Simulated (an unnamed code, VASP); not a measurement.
One calculation of As, two programs

The input INCAR:

```
SYSTEM = As
ALGO     = Normal         ! electronic algorithm
EDIFF    = 1E-6           ! SCF threshold, eV
ENCUT    = 500            ! plane-wave cutoff, eV
GGA      = CA             ! functional
GGA_COMPAT= .FALSE.      
ISIF     = 2              ! what is computed and relaxed
ISMEAR   = -1             ! smearing method
LASPH    = .TRUE.         ! aspherical terms in the spheres
LCHARG   = .TRUE.         ! write CHGCAR
LELF     = .TRUE.         ! ELF
LREAL    = .FALSE.        ! projectors in reciprocal space
LVHAR    = .TRUE.       
LWAVE    = .FALSE.        ! write WAVECAR
NBANDS   = 12             ! bands
NELM     = 120            ! most SCF steps
PREC     = Accurate       ! precision mode
SIGMA    = 0.01           ! smearing width, eV
```

KPOINTS

```
k-points
0
G
  10 10 10
  0 0 0
```

POSCAR

```
As
1.0
    1.8799878575      1.0854114956      3.3276505507
   -1.8799878575      1.0854114956      3.3276505507
    0.0000000000     -2.1708229912      3.3276505507
As
2
Direct
    0.7695128170      0.7695128170      0.7695128170
    0.2304871830      0.2304871830      0.2304871830
```

Input for the unnamed code:

```yaml
crystal:
  lattice:
    - [1.8799878575, 1.0854114956, 3.3276505507]
    - [-1.8799878575, 1.0854114956, 3.3276505507]
    - [0.0, -2.1708229912, 3.3276505507]
  atoms:
    - { symbol: As, position: [0.769512817, 0.769512817, 0.769512817] }
    - { symbol: As, position: [0.230487183, 0.230487183, 0.230487183] }
hamiltonian:
  xc: lda
  pseudopotentials:
    kind: paw
    paw:
      As: "pseudopotentials/As.paw"
basis:
  ecutwfc: 420
  fft_grid_basis: typed
kpoints:
  mp_grid: { grid: [10, 10, 10], shift: [0, 0, 0] }
magnetization:
  spin_polarized: false
scf:
  occupations: { method: fermi_dirac, width: 0.01 }
  lower_state_search: "off"
output:
  stress: true
```

Alike in both runs: task single point; functional LDA; k mesh 10 × 10 × 10; occupations fermi-dirac, width 0.01 eV; no spin polarisation.

|  | VASP | unnamed code |
| --- | --- | --- |
| version | VASP 6.6.1 | unnamed code |
| potentials or method | VASP PAW LDA potentials, release 64 (As), cutoff 500 eV | plane waves (420 eV) with PAW, scalar-relativistic |
| valence electrons in the cell | 10 | 30 |

```tsv
	VASP	unnamed code	unnamed code less VASP
pressure (GPa)	0.5	0.0	-0.46
traceless stress, the component that is largest in VASP (GPa)	-0.20	-0.09	+0.113
```

LDA's correlation is that of Perdew and Zunger in VASP and of Perdew and Wang (1992) in the unnamed code. VASP's potentials hold 10 valence electrons a cell and the unnamed code's 30, so a difference there can come from the potentials and not from the codes.

Run times:

|  | unnamed code | VASP |
| --- | --- | --- |
| wall time | 2.1 s | not given |
| run on | 2 threads | 1 core |
| processor | Arm Neoverse V1 | Intel Xeon Platinum 8375C (Ice Lake) |
| launch command | `dft run input.yaml --threads 2 --pin off --max-ram 5120MiB --backend cpu --events-out ev --progress --plain --runs-dir out` | `mpirun -np 1 vasp_std > vasp.out` |

Each time is that of a single run on a shared host, so it is rough. A run may also have computed things that aren't shown. The unnamed code was a development build. These times show the scale of the cost.
